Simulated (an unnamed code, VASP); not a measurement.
## KBr in VASP and in the unnamed code

```
CELL_PARAMETERS angstrom
5.61858 0.00000 0.00000
-2.80929 4.86583 0.00000
0.00000 0.00000 6.55383
ATOMIC_POSITIONS crystal
K 0.33333 0.66667 0.93750
K 0.66667 0.33333 0.43750
Br 0.33333 0.66667 0.43750
Br 0.66667 0.33333 0.93750
```

Alike in both runs: task single point; functional PBE-based screened hybrid with a share of 0.1 of exact exchange and HFSCREEN = 0.2078; k mesh 3 × 3 × 2; no spin polarisation.

|  | VASP | unnamed code |
| --- | --- | --- |
| version | VASP 6.6.1 | unnamed code |
| potentials or method | VASP PAW PBE potentials, release 64 (K_sv, Br) | plane waves |
| plane-wave cutoff (eV) | 520 | 420 |
| occupations | gaussian, width 0.01 eV | fixed |
| valence electrons in the cell | 32 | 32 |

|  | VASP | unnamed code | unnamed code less VASP |
| --- | --- | --- | --- |
| gap on the k mesh at the Fermi level (eV) | 4.63 | 4.63 | 0.000 |
| pressure (GPa) | 0.4 | 0.3 | -0.03 |
| traceless stress, the component that is largest in VASP (GPa) | 0.13 | 0.13 | -0.001 |

VASP's potentials were made for PBE, not for PBE-based screened hybrid. The unnamed code's warnings: stress exchange threshold loose, stress scf threshold loose.

The k mesh is coarse, so the values compare programs but aren't converged.

Run times:

- unnamed code: 16 s of wall time on 4 threads of an Arm Neoverse N1, started by `dft run input.yaml --threads 4 --pin off --max-ram 3686MiB --backend cpu --events-out ev --progress --plain --runs-dir out`.

Each time is that of a single run on a shared host, so it is rough. A time includes anything else that the run computed. The unnamed code was a development build. These times show the scale of the cost.
